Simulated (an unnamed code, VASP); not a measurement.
## Two plane-wave programs on Ga3SbN2

The input INCAR:

```
SYSTEM = Ga3SbN2
  ALGO = Normal
  EDIFF = 1E-6
  EDIFFG = -0.01
  ENCUT = 600
  GGA = PE
  IBRION = 2
  ISIF = 3
  ISMEAR = 0
  LASPH = .True.
  LCHARG = .False.
  LREAL = .False.
  LWAVE = .False.
  NELM = 100
  NSW = 100
  PREC = Accurate
  SIGMA = 0.1
```

Contents of KPOINTS:

```
k-points
0
Gamma
  6 6 12
  0 0 0
```

File POSCAR:

```
Ga3SbN2
1.0
    5.8789420083      0.0000000000      0.0000000000
   -2.9394710041      5.0913131266      0.0000000000
    0.0000000000      0.0000000000      3.3958132873
Ga Sb N
3 1 2
Direct
    0.5000000000      0.0000000000      0.2791436945
    0.0000000000      0.5000000000      0.2791436945
    0.5000000000      0.5000000000      0.2791436945
    0.0000000000      0.0000000000      0.5532675769
    0.3333333333      0.6666666667      0.0151121748
    0.6666666667      0.3333333333      0.0151121748
```

Input for the unnamed code:

```yaml
crystal:
  lattice:
    - [5.8789420083, 0.0, 0.0]
    - [-2.9394710041, 5.0913131266, 0.0]
    - [0.0, 0.0, 3.3958132873]
  atoms:
    - { symbol: Ga, position: [0.5, 0.0, 0.2791436945] }
    - { symbol: Ga, position: [0.0, 0.5, 0.2791436945] }
    - { symbol: Ga, position: [0.5, 0.5, 0.2791436945] }
    - { symbol: Sb, position: [0.0, 0.0, 0.5532675769] }
    - { symbol: "N", position: [0.3333333333, 0.6666666667, 0.0151121748] }
    - { symbol: "N", position: [0.6666666667, 0.3333333333, 0.0151121748] }
basis:
  ecutwfc: 420
kpoints:
  mp_grid: { grid: [6, 6, 12] }
hamiltonian:
  xc: pbe
scf:
  occupations: { method: gaussian, width: 0.1 }
output:
  forces: true
  stress: true
  eigenvalues: true
  write_density: true
  write_potential: true
  elf: true
  volumetric_format: npy
relax:
  adjacent_minimum: "off"
  f_tol: 0.01
  max_steps: 80
  cell: { stress_tol: 0.05 }
```

Alike in both runs: task relaxation of cell and atoms; functional PBE; k mesh 6 × 6 × 12; occupations gaussian, width 0.1 eV; no spin polarisation.

|  | VASP | unnamed code |
| --- | --- | --- |
| version | VASP 6.6.1 | unnamed code |
| potentials or method | VASP PAW PBE potentials, release 64 (Ga_d, Sb, N) | scalar-relativistic, plane waves, PAW |
| plane-wave cutoff (eV) | 600 | 420 |
| valence electrons in the cell | 54 | 64 |

The unnamed code gave:

| Item | Value |
| --- | --- |
| gap on the k mesh at the Fermi level, each at its own relaxed structure (eV) | none |
| relaxed volume (Å³/atom) | 16.10 |
| relaxed length of the cell vector where the two differ most in proportion (Å) | 3.188 |

Problem. Which values does VASP return?

Solution. gap on the k mesh at the Fermi level, each at its own relaxed structure (eV): none; relaxed volume (Å³/atom): 16.00; relaxed length of the cell vector where the two differ most in proportion (Å): 3.172.

A gap of «none» marks a metal or a gap that the smearing closes. VASP's potentials hold 54 valence electrons a cell and the unnamed code's 64, so a difference there can come from the potentials and not from the codes.

Spin-orbit coupling is off throughout.

Time and hardware:

- unnamed code: 9.1 min of wall time on 1 thread of an AMD EPYC (Zen 3), started by `dft run input.yaml --threads 1 --pin off --max-ram 2560MiB --backend cpu --events-out ev --progress --plain --runs-dir out`.

Each run was timed once on a shared host, so it is rough. The unnamed code's time covers its whole relaxation, of 10 steps. The unnamed code was a development build. These times show the scale of the cost.
